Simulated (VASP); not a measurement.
# Te2Pb (P1) in VASP: a series of runs

Aim: see how the results for Te2Pb move with the level of theory and the settings. Levels: PBE, r2SCAN. Tasks: single point.

Everything below comes from runs of VASP 6.6.1. Logs are shortened: lines on timing, memory, paths and dates and some standing lists are left out, and cuts for length are marked.

**1. The cell of the first run**

The typed cell holds 3 atoms: a = 5.369 Å, b = 5.369 Å, c = 5.369 Å, α = 60.00°, β = 60.00°, γ = 60.00°.

**2. Single point, PBE**

INCAR

```
PREC = Accurate
ENCUT = 520
EDIFF = 1E-6
ISMEAR = -1
SIGMA = 0.086
LREAL = F
LASPH = T
NELM = 80
ALGO = Normal
ISIF = 2
LWAVE = F
LCHARG = F
GGA = PE
NBANDS = 20
```

KPOINTS

```
Automatic mesh
0
Gamma
  4 4 4
```

POSCAR

```
Te2Pb
1.0
    0.0000000000      3.7966139269      3.7966139269
    3.7966139269      0.0000000000      3.7966139269
    3.7966139269      3.7966139269      0.0000000000
Pb Te
1 2
Direct
   -0.0271577521     -0.0185482383      0.0261605478
    0.2229894891      0.2806906419      0.2081507404
    0.7652399101      0.7883573515      0.7164037620
```

Potentials or basis: VASP PAW PBE potentials, release 64 (Pb_d, Te).

Run with:

```bash
$ cat potpaw_PBE.64/Pb_d/POTCAR potpaw_PBE.64/Te/POTCAR > POTCAR
$ mpirun -np 1 vasp_std > vasp.out
```

OUTCAR:

```text
PREC = Accurate
   ENCUT = 520
   EDIFF = 1E-6
   ISMEAR = -1
   LREAL = F
   LASPH = T
   NELM = 80
   ISIF = 2
   GGA = PE

 ion  position               nearest neighbor table
   1  0.973  0.981  0.026-   3 3.04   2 3.08   3 3.13   2 3.22   2 3.30   3 3.49   3 3.55   2 3.59

   2  0.223  0.281  0.208-   1 3.08   1 3.22   1 3.30   1 3.59   3 3.61   3 3.61
   3  0.765  0.788  0.716-   1 3.04   1 3.13   1 3.49   1 3.55   2 3.61   2 3.61

  LATTYP: Found a face centered cubic cell.
 ALAT       =     7.5932278538

  Lattice vectors:

 A1 = (   0.0000000000,   3.7966139269,   3.7966139269)
 A2 = (   3.7966139269,   0.0000000000,   3.7966139269)
 A3 = (   3.7966139269,   3.7966139269,   0.0000000000)

Analysis of symmetry for initial positions (statically):
=====================================================================
 Subroutine PRICEL returns:
 Original cell was already a primitive cell.

 Routine SETGRP: Setting up the symmetry group for a
 face centered cubic supercell.

 Subroutine GETGRP returns: Found  1 space group operations
 (whereof  1 operations were pure point group operations)
 out of a pool of 48 trial point group operations.

The static configuration has the point symmetry C_1 .

Analysis of symmetry for dynamics (positions and initial velocities):
=====================================================================
 Subroutine PRICEL returns:
 Original cell was already a primitive cell.

 Routine SETGRP: Setting up the symmetry group for a
 face centered cubic supercell.

 Subroutine GETGRP returns: Found  1 space group operations
 (whereof  1 operations were pure point group operations)
 out of a pool of 48 trial point group operations.

The dynamic configuration has the point symmetry C_1 .

 Subroutine INISYM returns: Found  1 space group operations
 (whereof  1 operations are pure point group operations),
 and found     1 'primitive' translations

----------------------------------------------------------------------------------------

                                     Primitive cell

  volume of cell :     109.4509

  direct lattice vectors                    reciprocal lattice vectors
     0.000000000  3.796613927  3.796613927    -0.131696298  0.131696298  0.131696298
     3.796613927  0.000000000  3.796613927     0.131696298 -0.131696298  0.131696298
     3.796613927  3.796613927  0.000000000     0.131696298  0.131696298 -0.131696298

  length of vectors
     5.369222907  5.369222907  5.369222907     0.228104680  0.228104680  0.228104680

  position of ions in fractional coordinates (direct lattice)
     0.972842248  0.981451762  0.026160548
     0.222989489  0.280690642  0.208150740
     0.765239910  0.788357351  0.716403762

  ion indices of the primitive-cell ions
   primitive index   ion index
                 1           1
                 2           2
                 3           3

----------------------------------------------------------------------------------------

 KPOINTS: Automatic mesh

Automatic generation of k-mesh.
 Grid dimensions read from file:
 generate k-points for:    4    4    4

 Generating k-lattice:

  Cartesian coordinates                     Fractional coordinates (reciprocal lattice)
    -0.032924075  0.032924075  0.032924075     0.250000000  0.000000000  0.000000000
     0.032924075 -0.032924075  0.032924075     0.000000000  0.250000000  0.000000000
     0.032924075  0.032924075 -0.032924075     0.000000000  0.000000000  0.250000000

  Length of vectors
     0.057026170  0.057026170  0.057026170

  Shift w.r.t. Gamma in fractional coordinates (k-lattice)
     0.000000000  0.000000000  0.000000000

 Subroutine IBZKPT returns following result:
 ===========================================

 Found     36 irreducible k-points:

 Following reciprocal coordinates:
            Coordinates               Weight
  0.000000  0.000000  0.000000      1.000000
  0.250000  0.000000  0.000000      2.000000
  0.000000  0.250000  0.000000      2.000000
  0.000000  0.000000  0.250000      2.000000
  0.250000  0.250000  0.250000      2.000000
  0.500000  0.000000  0.000000      1.000000
[... 16 lines left out ...]
  0.250000  0.500000  0.500000      2.000000
  0.500000  0.000000  0.250000      2.000000
 [... further k-points ...]
   k-points           NKPTS =     36   k-points in BZ     NKDIM =     36   number of bands    NBANDS=     20
   number of dos      NEDOS =    301   number of ions     NIONS =      3
   total plane-waves  NPLWV =  64000
   dimension x,y,z NGX =    40 NGY =   40 NGZ =   40
   dimension x,y,z NGXF=    80 NGYF=   80 NGZF=   80
   ions per type =               1   2
   NGX,Y,Z   is equivalent  to a cutoff of  12.39, 12.39, 12.39 a.u.
   NGXF,Y,Z  is equivalent  to a cutoff of  24.77, 24.77, 24.77 a.u.
 SYSTEM =  unknown system
   PREC   = accura    normal or accurate (medium, high low for compatibility)
   ISTART =      0    job   : 0-new  1-cont  2-samecut
   ICHARG =      2    charge: 1-file 2-atom 10-const
   ISPIN  =      1    spin polarized calculation?
   LNONCOLLINEAR =      F non collinear calculations
   LSORBIT =      F    spin-orbit coupling
   LASPH  =      T    aspherical Exc in radial PAW
   ENCUT  =  520.0 eV  38.22 Ry    6.18 a.u.   9.98  9.98  9.98*2*pi/ulx,y,z
   NELM   =     80;   NELMIN=  2; NELMDL= -5     # of ELM steps
   EDIFF  = 0.1E-05   stopping-criterion for ELM
   LREAL  =      F    real-space projection
   EDIFFG = 0.1E-04   stopping-criterion for IOM
   NSW    =      0    number of steps for IOM
   IBRION =     -1    ionic relax: 0-MD 1-quasi-New 2-CG
   NFREE  =      0    steps in history (QN), initial steepest desc. (CG)
   ISIF   =      2    stress and relaxation
   ISYM   =      2    0-nonsym 1-usesym 2-fastsym
   POTIM  = 0.5000    time-step for ionic-motion
   TEBEG  =    0.0;   TEEND  =   0.0 temperature during run
   PSTRESS=    0.0 pullay stress
   NELECT =      26.0000    total number of electrons
   NUPDOWN=      -1.0000    fix difference up-down
   EMIN   =  10.00;   EMAX   =-10.00  energy-range for DOS
   EFERMI =   0.00;   METHOD = LEGACY
   ISMEAR =    -1;   SIGMA  =   0.09  broadening in eV -4-tet -1-fermi 0-gaus
   EFERMI_NEDOS =   21; number of points for ismear=-14 and -15
   IALGO  =     38    algorithm
   IMIX   =      4    mixing-type and parameters
     AMIX     =   0.40;   BMIX     =  1.00
     AMIX_MAG =   1.60;   BMIX_MAG =  1.00
  volume/ion in A,a.u.               =      36.48       246.20
  Fermi-wavevector in a.u.,A,eV,Ry     =   1.013895  1.915983 13.986550  1.027982
  Thomas-Fermi vector in A             =   2.147090
   LORBIT       =      0    0 simple, 1 ext, 2 COOP (PROOUT), +10 PAW based schemes
   GGA     = PE    functional components
[... 5 lines left out ...]
 non-spin polarized calculation
  energy-cutoff  :      520.00
  volume of cell :      109.45
 maximum number of plane-waves:      2996
   NGX = 19   NGY = 19   NGZ = 19

 number of electron      26.0000000 magnetization

 Free energy of the ion-electron system (eV)
  ---------------------------------------------------
  ext. energy  EPLUGINS =         0.00000000
  ---------------------------------------------------
  free energy    TOTEN  =        -9.50425389 eV

  energy without entropy =       -9.42587315  energy(sigma->0) =       -9.46506352

 E-fermi :   4.7378     XC(G=0):  -8.8147

 val. band max:        4.7377811725   @ k =   0.0000   0.2500   0.2500
 cond. band min:       4.7411672409   @ k =   0.0000   0.0000   0.2500
 fundamental gap:      0.0033860683
 Fermi energy:         4.7377822443

 k-point     1 :       0.0000    0.0000    0.0000
  band No.  band energies     occupation
      1     -11.8621      2.00000
      2     -11.8602      2.00000
      3     -11.8490      2.00000
      4     -11.8220      2.00000
      5     -11.8161      2.00000
      6      -7.4180      2.00000
[... 12 lines left out ...]
     19      10.0093      0.00000
     20      10.2289      0.00000

 k-point     2 :       0.2500    0.0000    0.0000
  band No.  band energies     occupation
      1     -11.8633      2.00000
      2     -11.8581      2.00000
      3     -11.8511      2.00000
      4     -11.8218      2.00000
      5     -11.8163      2.00000
      6      -7.0800      2.00000
[... 12 lines left out ...]
     19      11.1687      0.00000
     20      11.7697      0.00000

 k-point     3 :       0.0000    0.2500    0.0000
  band No.  band energies     occupation
      1     -11.8669      2.00000
      2     -11.8572      2.00000
      3     -11.8482      2.00000
      4     -11.8216      2.00000
      5     -11.8157      2.00000
      6      -7.0568      2.00000
[... 12 lines left out ...]
     19      11.2212      0.00000
     20      11.6062      0.00000

 k-point     4 :       0.0000    0.0000    0.2500
  band No.  band energies     occupation
      1     -11.8674      2.00000
      2     -11.8570      2.00000
      3     -11.8473      2.00000
      4     -11.8216      2.00000
      5     -11.8156      2.00000
      6      -7.0565      2.00000
[... 12 lines left out ...]
     19      11.2389      0.00000
     20      11.5416      0.00000

 k-point     5 :       0.2500    0.2500    0.2500
  band No.  band energies     occupation
      1     -11.8678      2.00000
      2     -11.8552      2.00000
      3     -11.8454      2.00000
      4     -11.8220      2.00000
      5     -11.8167      2.00000
      6      -7.0424      2.00000
[... 12 lines left out ...]
     19      11.2017      0.00000
     20      11.5761      0.00000
[... 353 lines left out ...]
      6      -6.2564      2.00000
[... 12 lines left out ...]
     19      11.8222      0.00000
     20      12.5012      0.00000

 k-point    22 :      -0.2500    0.2500   -0.2500
  band No.  band energies     occupation
      1     -11.8673      2.00000
      2     -11.8596      2.00000
      3     -11.8450      2.00000
      4     -11.8216      2.00000
      5     -11.8157      2.00000
      6      -6.2709      2.00000
[... 12 lines left out ...]
     19      12.0883      0.00000
     20      12.2129      0.00000

 k-point    23 :       0.2500    0.5000    0.5000
  band No.  band energies     occupation
      1     -11.8703      2.00000
      2     -11.8528      2.00000
      3     -11.8440      2.00000
      4     -11.8211      2.00000
      5     -11.8175      2.00000
      6      -6.2323      2.00000
[... 12 lines left out ...]
     19      11.6949      0.00000
     20      12.4128      0.00000

 k-point    24 :       0.5000    0.0000    0.2500
  band No.  band energies     occupation
      1     -11.8699      2.00000
      2     -11.8541      2.00000
      3     -11.8481      2.00000
      4     -11.8216      2.00000
      5     -11.8166      2.00000
      6      -6.3370      2.00000
[... 12 lines left out ...]
     19      11.7960      0.00000
     20      12.5180      0.00000

 [... further k-points ...]
[... 5 lines left out ...]
  --------------------------------------------------------------------------------------
  -------------------------------------------------------------------------------------
  Total        1.3357639      0.9818718      0.8572553      0.9353567     -0.0789196      0.7134641
  in kB       19.5533410     14.3729551     12.5487784     13.6920521     -1.1552510     10.4439166
  external PRESSURE =      15.4916915 kB  Pullay stress =       0.0000000 kB

 VOLUME and BASIS-vectors are now :
 -----------------------------------------------------------------------------
  energy-cutoff  :      520.00
  volume of cell :      109.45
      direct lattice vectors                 reciprocal lattice vectors
     0.000000000  3.796613927  3.796613927    -0.131696298  0.131696298  0.131696298
     3.796613927  0.000000000  3.796613927     0.131696298 -0.131696298  0.131696298
     3.796613927  3.796613927  0.000000000     0.131696298  0.131696298 -0.131696298

 POSITION                                       TOTAL-FORCE (eV/Angst)
 -----------------------------------------------------------------------------------
      3.82551      3.79283      7.41970        -0.008111     -0.323520      0.554774
      1.85594      1.63687      1.91228        -0.020573      0.318242     -0.061528
      5.71300      5.62523      5.89841         0.028685      0.005278     -0.493246
 -----------------------------------------------------------------------------------
    total drift:                                0.000058      0.000109     -0.000165

  FREE ENERGIE OF THE ION-ELECTRON SYSTEM (eV)
  ---------------------------------------------------
  free  energy   TOTEN  =        -9.5042538865 eV

  energy  without entropy=       -9.4258731537  energy(sigma->0) =       -9.46506352
```

Run time: 39 s. Hardware: 1 thread of AMD EPYC 9R45 (Zen 5), shared host; peak memory 0.24 GiB.

Results:

* Free energy: -9.5043 eV
* Pressure: 1.5 GPa
* Largest force: 0.642 eV/Å
* Band gap on the k mesh: zero (band 13 reaches 5.43 eV, above the bottom of band 14 at 4.13 eV)

Forces in eV/Å, atoms in the order of the input:
```
Pb  -0.008 -0.324  0.555
Te  -0.021  0.318 -0.062
Te   0.029  0.005 -0.493
```

Caveat: spin-orbit coupling is left out, which moves the levels of the heavy elements.

**3. Single point, r2SCAN**

POSCAR

```
Te2Pb
1.0
    0.0000000000      3.7966139269      3.7966139269
    3.7966139269      0.0000000000      3.7966139269
    3.7966139269      3.7966139269      0.0000000000
Pb Te
1 2
Direct
   -0.0086303218      0.0036263893      0.0001609329
    0.2737290438      0.2548211429      0.2446383851
    0.7402850419      0.7392902081      0.7551003487
```

INCAR.step1

```
SYSTEM = Te2Pb
PREC = Accurate
ENCUT = 520
ISMEAR = -1
SIGMA = 0.146
LREAL = .False.
LASPH = .True.
NELM = 100
NBANDS = 20
GGA = PE
ALGO = Normal
EDIFF = 1E-4
LWAVE = .True.
LCHARG = .False.
```

INCAR.step2

```
SYSTEM = Te2Pb
PREC = Accurate
ENCUT = 520
EDIFF = 1E-6
ISMEAR = -1
SIGMA = 0.146
LREAL = .False.
LASPH = .True.
NELM = 100
ALGO = Normal
ISIF = 2
LWAVE = .False.
LCHARG = .True.
METAGGA = R2SCAN
LMIXTAU = .True.
LELF = .True.
LVHAR = .True.
NBANDS = 20
ISTART = 1
```

KPOINTS

```
Automatic mesh
0
Gamma
  4 4 4
  0 0 0
```

Potentials or basis: VASP PAW PBE potentials, release 64 (Pb_d, Te).

Run with:

```bash
$ cat potpaw_PBE.64/Pb_d/POTCAR potpaw_PBE.64/Te/POTCAR > POTCAR
$ cp INCAR.step1 INCAR
$ mpirun -np 1 vasp_std > vasp.out
$ cp INCAR.step2 INCAR
$ mpirun -np 1 vasp_std > vasp.out
```

It took 3 min on 1 thread of AMD EPYC 9R45 (Zen 5), shared host; peak memory 0.27 GiB.

Results (log left out):

- Free energy: -106.9393 eV
- Pressure: 0.4 GPa
- Largest force: 0.300 eV/Å
- Band gap on the k mesh: zero (band 13 reaches 5.32 eV, above the bottom of band 14 at 3.80 eV)

Forces on the atoms (eV/Å):
```
Pb  -0.094  0.113  0.065
Te   0.071 -0.163 -0.242
Te   0.023  0.050  0.177
```

Stress tensor (GPa, compression positive):
```
 0.63 -1.17 -0.55
-1.17  0.52  0.03
-0.55  0.03  0.13
```

Levels at points of the mesh, in eV from the Fermi level:
```csv
k point,band 9,band 10,band 11,band 12,band 13,band 14,band 15,band 16,band 17,band 18
"(0.00, 0.00, 0.00)",-2.39,-2.33,-2.27,-1.48,-1.10,-0.74,1.57,2.09,2.54,5.68
"(0.50, 0.00, 0.00)",-2.95,-2.46,-2.15,-1.56,-1.20,0.41,3.46,3.71,5.10,5.92
"(0.00, 0.50, 0.00)",-2.99,-2.34,-2.18,-1.71,-1.23,0.34,3.44,3.81,5.01,6.00
"(0.00, 0.00, 0.50)",-2.96,-2.34,-2.20,-1.85,-1.35,0.24,3.50,3.91,4.91,6.16
"(0.50, 0.50, 0.50)",-2.78,-2.39,-2.32,-1.91,-1.60,0.14,3.67,3.94,4.82,6.36
"(0.50, 0.50, 0.00)",-4.03,-3.84,-1.88,0.51,0.61,1.06,2.69,4.54,4.76,5.59
"(0.00, 0.50, 0.50)",-3.97,-3.89,-1.86,0.56,0.60,1.01,2.66,4.60,4.67,5.68
"(0.50, 0.00, 0.50)",-3.98,-3.88,-1.87,0.55,0.60,1.02,2.66,4.58,4.71,5.66
```

Caveat: the PAW data sets were made with another functional, which shifts forces and pressure a little; spin-orbit coupling is left out, which moves the levels of the heavy elements.

**4. Single point, r2SCAN**

POSCAR

```
Te2Pb
1.0
    0.0000000000      3.7966139269      3.7966139269
    3.7966139269      0.0000000000      3.7966139269
    3.7966139269      3.7966139269      0.0000000000
Pb Te
1 2
Direct
   -0.0127459628      0.0053359389      0.0002087386
    0.2850175237      0.2572166986      0.2421379992
    0.7356793590      0.7341190212      0.7575230338
```

INCAR.step1

```
SYSTEM = Te2Pb
  PREC = Accurate
  ENCUT = 520
  ISMEAR = -1
  SIGMA = 0.146
  LREAL = .FALSE.
  LASPH = .TRUE.
  NELM = 80
  NBANDS = 20
  GGA = PE
  ALGO = Normal
  EDIFF = 1E-4
  LWAVE = .TRUE.
  LCHARG = .FALSE.
```

INCAR.step2

```
SYSTEM = Te2Pb
  PREC = Accurate
  ENCUT = 520
  EDIFF = 1E-6
  ISMEAR = -1
  SIGMA = 0.146
  LREAL = .FALSE.
  LASPH = .TRUE.
  NELM = 80
  ALGO = Normal
  ISIF = 2
  LWAVE = .FALSE.
  LCHARG = .FALSE.
  METAGGA = R2SCAN
  LMIXTAU = .TRUE.
  NBANDS = 20
  ISTART = 1
```

KPOINTS

```
Automatic mesh
0
G
  4 4 4
  0 0 0
```

Run with:

```bash
$ cat potpaw_PBE.64/Pb_d/POTCAR potpaw_PBE.64/Te/POTCAR > POTCAR
$ cp INCAR.step1 INCAR
$ mpirun -np 1 vasp_std > vasp.out
$ cp INCAR.step2 INCAR
$ mpirun -np 1 vasp_std > vasp.out
```

It took 2.9 min on 1 thread of AMD EPYC 9R45 (Zen 5), shared host; peak memory 0.26 GiB.

It converged, with:

```
Free energy            : -106.9045 eV
Pressure               : 0.6 GPa
Largest force          : 0.461 eV/Å
Band gap on the k mesh : zero (band 13 reaches 5.32 eV, above the bottom of band 14 at 3.96 eV)
```

Forces on the atoms (eV/Å):
```
Pb  -0.179  0.190  0.111
Te   0.157 -0.261 -0.346
Te   0.022  0.071  0.235
```

Stress tensor (GPa, compression positive):
```
 1.10 -1.76 -0.83
-1.76  0.84  0.14
-0.83  0.14  0.01
```

Levels at points of the mesh, in eV from the Fermi level:
```
           k point  band 9  band 10  band 11  band 12  band 13  band 14  band 15  band 16  band 17  band 18
(0.00, 0.00, 0.00)   -2.51    -2.37    -2.26    -1.66    -1.09    -0.60     1.35     2.11     2.76     5.68
(0.50, 0.00, 0.00)   -3.13    -2.41    -2.12    -1.59    -1.04     0.47     3.34     3.69     5.14     5.81
(0.00, 0.50, 0.00)   -3.18    -2.28    -2.14    -1.78    -1.09     0.37     3.30     3.84     5.01     5.91
(0.00, 0.00, 0.50)   -3.13    -2.35    -2.14    -1.93    -1.27     0.21     3.39     3.99     4.85     6.14
(0.50, 0.50, 0.50)   -2.89    -2.44    -2.27    -2.09    -1.63     0.06     3.65     4.07     4.73     6.46
(0.50, 0.50, 0.00)   -4.10    -3.82    -1.94     0.47     0.61     1.08     2.69     4.46     4.79     5.51
(0.00, 0.50, 0.50)   -4.03    -3.86    -1.90     0.53     0.62     0.97     2.61     4.51     4.67     5.70
(0.50, 0.00, 0.50)   -4.04    -3.87    -1.92     0.52     0.63     1.00     2.62     4.50     4.72     5.66
```

Caveat: the PAW data sets were made with another functional, which shifts forces and pressure a little; spin-orbit coupling is left out, which moves the levels of the heavy elements.
